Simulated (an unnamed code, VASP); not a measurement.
# One calculation of InSe2, two programs

File INCAR:

```
SYSTEM = InSe2
PREC = Accurate
ENCUT = 520
EDIFF = 1E-6
ISMEAR = 0
SIGMA = 0.15
LREAL = .FALSE.
LASPH = .TRUE.
NELM = 100
ALGO = Normal
ISIF = 2
LWAVE = .FALSE.
LCHARG = .FALSE.
GGA = PS
NBANDS = 34
```

File KPOINTS:

```
Automatic mesh
0
G
  12 12 6
  0 0 0
```

POSCAR

```
InSe2
1.0
    3.8327851473      0.0000000000      0.0000000000
    0.0000000000      3.8327851473      0.0000000000
    0.0000000000      0.0000000000      9.3405131992
In Se
2 4
Direct
    0.0001892107      0.5000000000      0.7051148767
    0.4998107893      0.0000000000      0.2948851233
    0.0000555391      0.5000000000      0.3669879178
    0.4999444609      0.0000000000      0.6330120822
    0.0065226719      0.0000000000      0.0000000000
    0.4934773281      0.5000000000      0.0000000000
```

Input for the unnamed code:

```yaml
crystal:
  lattice:
    - [3.8327851473, 0.0, 0.0]
    - [0.0, 3.8327851473, 0.0]
    - [0.0, 0.0, 9.3405131992]
  atoms:
    - { symbol: In, position: [0.0001892107, 0.5, 0.7051148767] }
    - { symbol: In, position: [0.4998107893, 0.0, 0.2948851233] }
    - { symbol: Se, position: [5.55391e-05, 0.5, 0.3669879178] }
    - { symbol: Se, position: [0.4999444609, 0.0, 0.6330120822] }
    - { symbol: Se, position: [0.0065226719, 0.0, 0.0] }
    - { symbol: Se, position: [0.4934773281, 0.5, 0.0] }
basis:
  ecutwfc: 420
kpoints:
  mp_grid: { grid: [12, 12, 6] }
hamiltonian:
  xc: pbesol
scf:
  occupations: { method: gaussian, width: 0.15 }
output:
  forces: true
  stress: true
  eigenvalues: true
```

Change from the starting cell: mode 17 (192.5 1/cm) frozen in, largest displacement +0.025 Å.

Alike in both runs: task single point; functional PBEsol; k mesh 12 × 12 × 6; occupations gaussian, width 0.15 eV; no spin polarisation.

```csv
,VASP,unnamed code
version,VASP 6.6.1,unnamed code
potentials or method,"VASP PAW PBE potentials, release 64 (In_d, Se), cutoff 520 eV","scalar-relativistic, plane waves, PAW"
valence electrons in the cell,50,90
```

|  | VASP | unnamed code | unnamed code less VASP |
| --- | --- | --- | --- |
| gap on the k mesh at the Fermi level (eV) | none | none | - |
| pressure (GPa) | 0.0 | -0.1 | -0.09 |
| traceless stress, the component that is largest in VASP (GPa) | 0.14 | 0.19 | +0.049 |
| rms of the force components (eV/Å) | 0.090 | 0.089 | -0.0010 |

VASP's potentials were made for PBE, not for PBEsol. Atom by atom the forces differ by 0.001 eV/Å (rms over components). A gap of «none» marks a metal or a gap that the smearing closes. VASP's potentials hold 50 valence electrons a cell and the unnamed code's 90, so a difference there can come from the potentials and not from the codes.

Run times:

|  | unnamed code | VASP |
| --- | --- | --- |
| wall time | 31 s | not given |
| run on | 2 threads | 1 core |
| processor | Intel Xeon 6975P-C (Granite Rapids) | AMD EPYC 9R45 (Zen 5) |
| launch command | `dft run input.yaml --threads 2 --pin off --max-ram 5120MiB --backend cpu --events-out ev --progress --plain --runs-dir out` | `mpirun -np 1 vasp_std > vasp.out` |

Each time is that of a single run on a host shared with other jobs, which can slow it. A time includes anything else that the run computed. The unnamed code was a development build.
